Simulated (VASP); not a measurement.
# Si4Se3 (R3) in VASP: single point with PBE

Aim: the single point of Si4Se3 with PBE.

Everything below comes from runs of VASP 6.6.1. Logs are shortened: lines on timing, memory, paths and dates and some standing lists are left out, and cuts for length are marked.

**1. The cell of the first run**

The structure is trigonal, space group R3 (No. 146). Conventional cell: a = 6.619 Å, b = 6.619 Å, c = 13.521 Å, α = 90.00°, β = 90.00°, γ = 120.00°. Within 3.2 Å of Si (site symmetry 1) lie 2 Se at 2.40 to 2.66 Å and 3 Si at 2.50 to 2.63 Å. Si (site symmetry 3) has 3 Se at 2.41 Å and 3 Si at 2.63 Å within 3.2 Å. Within 3.2 Å of Se (site symmetry 1) lie 3 Si at 2.40 to 2.66 Å.

The cell was generated, and may not be a known phase.

**2. Single point, PBE**

INCAR

```
SYSTEM = Si4Se3
PREC = Accurate ; ENCUT = 500
EDIFF = 1E-6 ; ISMEAR = 0
SIGMA = 0.2 ; LREAL = .False.
LASPH = .True. ; NELM = 120
ALGO = Normal ; ISIF = 2
LWAVE = .False. ; LCHARG = .False.
GGA = PE ; NBANDS = 26
GGA_COMPAT = .False.
```

KPOINTS

```
Automatic mesh
0
Gamma
  3 3 3
  0 0 0
```

POSCAR

```
Si4Se3
1.0
    3.3096680411      1.9108377328      4.5071196672
   -3.3096680411      1.9108377328      4.5071196672
    0.0000000000     -3.8216754706      4.5071196650
Si Se
4 3
Direct
    0.3009086488      0.2555670275      0.6541908466
    0.6541908466      0.3009086488      0.2555670275
    0.2555670275      0.6541908466      0.3009086488
    0.1518296269      0.1518296269      0.1518296269
    0.1766001334     -0.0488693605      0.5823886075
    0.5823886075      0.1766001334     -0.0488693605
   -0.0488693605      0.5823886075      0.1766001334
```

Potentials or basis: VASP PAW PBE potentials, release 64 (Si, Se).

On the command line:

```
$ cat potpaw_PBE.64/Si/POTCAR potpaw_PBE.64/Se/POTCAR > POTCAR
$ mpirun -np 1 vasp_std > vasp.out
```

OUTCAR:

```text
SYSTEM = Si4Se3
   PREC = Accurate
   ENCUT = 500
   EDIFF = 1E-6
   ISMEAR = 0
   LREAL = .False.
   LASPH = .True.
   NELM = 120
   ISIF = 2
   GGA = PE

 ion  position               nearest neighbor table
   1  0.301  0.256  0.654-   5 2.40   3 2.50   2 2.50   4 2.63   6 2.66
   2  0.654  0.301  0.256-   6 2.40   3 2.50   1 2.50   4 2.63   7 2.66
   3  0.256  0.654  0.301-   7 2.40   2 2.50   1 2.50   4 2.63   5 2.66
   4  0.152  0.152  0.152-   5 2.41   7 2.41   6 2.41   1 2.63   2 2.63   3 2.63
   5  0.177  0.951  0.582-   1 2.40   4 2.41   3 2.66
   6  0.582  0.177  0.951-   2 2.40   4 2.41   1 2.66
   7  0.951  0.582  0.177-   3 2.40   4 2.41   2 2.66

  LATTYP: Found a trigonal (rhomboedric) cell.
 ALAT       =     5.9092580818
 COS(alpha) =     0.3726167023

  Lattice vectors:

 A1 = (   3.3096680411,   1.9108377328,   4.5071196672)
 A2 = (  -3.3096680411,   1.9108377328,   4.5071196672)
 A3 = (   0.0000000000,  -3.8216754706,   4.5071196650)

Analysis of symmetry for initial positions (statically):
=====================================================================
 Subroutine PRICEL returns:
 Original cell was already a primitive cell.

 Routine SETGRP: Setting up the symmetry group for a
 trigonal (rhombohedral) supercell.

 Subroutine GETGRP returns: Found  3 space group operations
 (whereof  3 operations were pure point group operations)
 out of a pool of 12 trial point group operations.

The static configuration has the point symmetry C_3 .

Analysis of symmetry for dynamics (positions and initial velocities):
=====================================================================
 Subroutine PRICEL returns:
 Original cell was already a primitive cell.

 Routine SETGRP: Setting up the symmetry group for a
 trigonal (rhombohedral) supercell.

 Subroutine GETGRP returns: Found  3 space group operations
 (whereof  3 operations were pure point group operations)
 out of a pool of 12 trial point group operations.

The dynamic configuration has the point symmetry C_3 .

 Subroutine INISYM returns: Found  3 space group operations
 (whereof  3 operations are pure point group operations),
 and found     1 'primitive' translations

----------------------------------------------------------------------------------------

                                     Primitive cell

[... 83 lines left out ...]
   EDIFFG = 0.1E-04   stopping-criterion for IOM
   NSW    =      0    number of steps for IOM
   IBRION =     -1    ionic relax: 0-MD 1-quasi-New 2-CG
   NFREE  =      0    steps in history (QN), initial steepest desc. (CG)
   ISIF   =      2    stress and relaxation
   ISYM   =      2    0-nonsym 1-usesym 2-fastsym
   POTIM  = 0.5000    time-step for ionic-motion
   TEBEG  =    0.0;   TEEND  =   0.0 temperature during run
   PSTRESS=    0.0 pullay stress
   NELECT =      34.0000    total number of electrons
   NUPDOWN=      -1.0000    fix difference up-down
   EMIN   =  10.00;   EMAX   =-10.00  energy-range for DOS
   EFERMI =   0.00;   METHOD = LEGACY
   ISMEAR =     0;   SIGMA  =   0.20  broadening in eV -4-tet -1-fermi 0-gaus
   EFERMI_NEDOS =   21; number of points for ismear=-14 and -15
   IALGO  =     38    algorithm
   IMIX   =      4    mixing-type and parameters
     AMIX     =   0.40;   BMIX     =  1.00
     AMIX_MAG =   1.60;   BMIX_MAG =  1.00
  volume/ion in A,a.u.               =      24.43       164.88
  Fermi-wavevector in a.u.,A,eV,Ry     =   0.955465  1.805568 12.420949  0.912914
  Thomas-Fermi vector in A             =   2.084305
   LORBIT       =      0    0 simple, 1 ext, 2 COOP (PROOUT), +10 PAW based schemes
   GGA     = PE    functional components
   LHFCALC =     F    Hartree Fock is set to
   AEXX    =    0.0000 exact exchange contribution
   IVDW    =     0    specifies the selected vdW correction
   LEPSILON=     F    determine dielectric tensor
   LRPA    =     F    only Hartree local field effects (RPA)
 non-spin polarized calculation
 Gauss-broadening in eV      SIGMA  =   0.20
  energy-cutoff  :      500.00
  volume of cell :      171.02
 maximum number of plane-waves:      4356
 NGX is ok and might be reduce to    48

 number of electron      34.0000001 magnetization

 Free energy of the ion-electron system (eV)
  ---------------------------------------------------
  ext. energy  EPLUGINS =         0.00000000
  ---------------------------------------------------
  free energy    TOTEN  =       -30.66615334 eV

  energy without entropy =      -30.62035984  energy(sigma->0) =      -30.64325659

 E-fermi :   3.7003     XC(G=0):  -8.8089

 val. band max:        3.5554715180   @ k =  -0.3333   0.3333   0.3333
 cond. band min:       3.7478248025   @ k =  -0.3333   0.3333   0.3333
 fundamental gap:      0.1923532844
 Fermi energy:         3.7003137131

 k-point     1 :       0.0000    0.0000    0.0000
  band No.  band energies     occupation
      1     -10.7002      2.00000
      2      -9.1478      2.00000
      3      -9.1478      2.00000
      4      -4.8828      2.00000
      5      -3.8402      2.00000
      6      -3.6117      2.00000
[... 163 lines left out ...]
     25       8.2253      0.00000
     26       8.3946      0.00000

------------------------ aborting loop because EDIFF is reached ----------------------------------------

  FORCE on cell =-STRESS in cart. coord.  units (eV):
  Direction    XX          YY          ZZ          XY          YZ          ZX
  --------------------------------------------------------------------------------------
  -------------------------------------------------------------------------------------
  Total        0.1325709      0.1325709     -0.0292657     -0.0000008      0.0000000      0.0000000
  in kB        1.2419385      1.2419385     -0.2741642     -0.0000075      0.0000000      0.0000000
  external PRESSURE =       0.7365709 kB  Pullay stress =       0.0000000 kB

 VOLUME and BASIS-vectors are now :
 -----------------------------------------------------------------------------
  energy-cutoff  :      500.00
  volume of cell :      171.02
      direct lattice vectors                 reciprocal lattice vectors
     3.309668041  1.910837733  4.507119667     0.151072553  0.087221779  0.073957063
    -3.309668041  1.910837733  4.507119667    -0.151072553  0.087221779  0.073957063
     0.000000000 -3.821675471  4.507119665     0.000000000 -0.174443558  0.073957063

 POSITION                                       TOTAL-FORCE (eV/Angst)
 -----------------------------------------------------------------------------------
      0.15007     -1.43677      5.45662         0.003953      0.019445     -0.013182
      1.16925      0.84835      5.45662        -0.018816     -0.006299     -0.013182
     -1.31931      0.58842      5.45662         0.014863     -0.013146     -0.013182
      0.00000     -0.00000      2.05294        -0.000000     -0.000000      0.003522
     -2.56344     -0.07079      7.70771        -0.028163     -0.014638      0.012008
      1.34303     -2.18461      7.70771         0.026758     -0.017071      0.012008
      1.22041      2.25540      7.70771         0.001405      0.031709      0.012008
 -----------------------------------------------------------------------------------
    total drift:                                0.000000     -0.000000     -0.000147

  FREE ENERGIE OF THE ION-ELECTRON SYSTEM (eV)
  ---------------------------------------------------
  free  energy   TOTEN  =       -30.6661533415 eV

  energy  without entropy=      -30.6203598402  energy(sigma->0) =      -30.64325659
```

OSZICAR:

```text
N       E                     dE             d eps       ncg     rms          rms(c)
DAV:   1     0.133253551785E+03    0.13325E+03   -0.13131E+04   312   0.105E+03
DAV:   2    -0.184566072509E+02   -0.15171E+03   -0.14270E+03   392   0.170E+02
DAV:   3    -0.306727225866E+02   -0.12216E+02   -0.11994E+02   400   0.488E+01
DAV:   4    -0.309157074462E+02   -0.24298E+00   -0.24219E+00   424   0.794E+00
DAV:   5    -0.309212345185E+02   -0.55271E-02   -0.55186E-02   390   0.121E+00    0.856E+00
DAV:   6    -0.307179888309E+02    0.20325E+00   -0.21923E-01   392   0.196E+00    0.501E+00
DAV:   7    -0.306640038497E+02    0.53985E-01   -0.24983E-01   380   0.208E+00    0.640E-01
DAV:   8    -0.306650729762E+02   -0.10691E-02   -0.33207E-02   376   0.862E-01    0.289E-01
DAV:   9    -0.306657250882E+02   -0.65211E-03   -0.19551E-03   384   0.221E-01    0.133E-01
DAV:  10    -0.306660352453E+02   -0.31016E-03   -0.33284E-04   416   0.853E-02    0.381E-02
DAV:  11    -0.306661358536E+02   -0.10061E-03   -0.92145E-05   368   0.455E-02    0.176E-02
DAV:  12    -0.306661452441E+02   -0.93905E-05   -0.10127E-05   400   0.153E-02    0.839E-03
DAV:  13    -0.306661528379E+02   -0.75938E-05   -0.91980E-06   368   0.140E-02    0.341E-03
DAV:  14    -0.306661533415E+02   -0.50363E-06   -0.30893E-07   312   0.291E-03
   1 F= -.30666153E+02 E0= -.30643257E+02  d E =-.457935E-01
```

stdout:

```text
POSCAR found type information on POSCAR SiSe
 POSCAR found :  2 types and       7 ions
 scaLAPACK will be used
 LDA part: xc-table for (Slater+PW92), standard interpolation
 POSCAR, INCAR and KPOINTS ok, starting setup
 FFT: planning ... GRIDC
 FFT: planning ... GRID_SOFT
 FFT: planning ... GRID
 WAVECAR not read
 entering main loop
```

Wall time 71 s (1 thread of Intel Xeon 8259CL, shared host); peak memory 0.3 GiB.

What came out:

| Quantity | Value |
| --- | --- |
| Free energy | -30.6662 eV |
| Pressure | 0.1 GPa |
| Largest force | 0.034 eV/Å |
| Band gap on the k mesh | zero (bands 17 and 18 overlap by 1.39 eV) |

Forces in eV/Å, atoms in the order of the input:
```
Si   0.004  0.019 -0.013
Si  -0.019 -0.006 -0.013
Si   0.015 -0.013 -0.013
Si   0.000  0.000  0.004
Se  -0.028 -0.015  0.012
Se   0.027 -0.017  0.012
Se   0.001  0.032  0.012
```

Stress tensor (GPa, compression positive):
```
 0.12  0.00  0.00
 0.00  0.12  0.00
 0.00  0.00 -0.03
```

Levels at points of the mesh, in eV from the Fermi level:
```csv
k point,band 15,band 16,band 17,band 18,band 19,band 20
"(0.00, 0.00, 0.00)",-1.21,-1.21,1.43,1.47,1.47,2.79
```

Caveat: the k points lie up to 0.40 Å⁻¹ apart, too coarse for converged energies and pressures of a metal.

The gap in the log of VASP goes by the Fermi energy; the results here count the filled bands.